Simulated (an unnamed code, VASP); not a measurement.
# One calculation of Ba4Te11, two programs

```
Ba Te
1.0
     0.00000    0.00000   -8.80484
    -8.05498    0.00000   -4.40242
     0.00000    8.05498   -4.40242
Ba Te
4 11
Direct
  0.00758 0.50931 0.46606
  0.49782 0.52026 0.50116
  0.49782 0.00116 0.02026
  0.00758 0.96606 0.00931
  0.68562 0.30352 0.80352
  0.49770 0.20813 0.31262
  0.00297 0.20119 0.28427
  0.19897 0.47971 0.97971
  0.68204 0.50206 0.00206
  0.81291 0.99927 0.49927
  0.30144 0.00968 0.50968
  0.30400 0.71066 0.21066
  0.80594 0.68991 0.18991
  0.00297 0.78427 0.70119
  0.49770 0.81262 0.70813
```

Change from the starting cell: Te vacancy, atoms relaxed.

Alike in both runs: functional PBE; k mesh 4 × 4 × 4; occupations gaussian, width 0.05 eV; no spin polarisation.

The unnamed code relaxed the structure, and its values are those at the end. VASP's run is a single point on that final structure, the one shown.

```csv
,VASP,unnamed code
version,VASP 6.6.1,unnamed code
potentials or method,"VASP PAW PBE potentials, release 64 (Ba_sv, Te), cutoff 400 eV","scalar-relativistic, plane waves, PAW"
valence electrons in the cell,106,216
```

VASP gave:

```
gap on the k mesh at the Fermi level (eV) : 0.75
least direct gap on the mesh (eV)         : 0.89
pressure (GPa)                            : 0.1
rms of the force components (eV/Å)        : 0.010
```

Q: Estimate the unnamed code's values.

A: gap on the k mesh at the Fermi level (eV): 0.77; least direct gap on the mesh (eV): 0.90; pressure (GPa): -0.1; rms of the force components (eV/Å): 0.003.

With one functional, cell and mesh, what is left measures potentials, basis and numerics. VASP's potentials hold 106 valence electrons a cell and the unnamed code's 216, so a difference there can come from the potentials and not from the codes. The unnamed code's warnings: stress scf threshold loose.

Spin-orbit coupling is off throughout.

Run times:

- unnamed code: 266 s of wall time on 4 threads of an Intel Xeon 6975P-C (Granite Rapids), started by `dft run input.yaml --threads 4 --pin off --max-ram 9216MiB --backend cpu --events-out ev --progress --plain --runs-dir out`.

Each time is that of a single run on a shared host, so it is rough. The unnamed code's time covers its whole relaxation, of 7 steps. The unnamed code was a development build. These times show the scale of the cost.
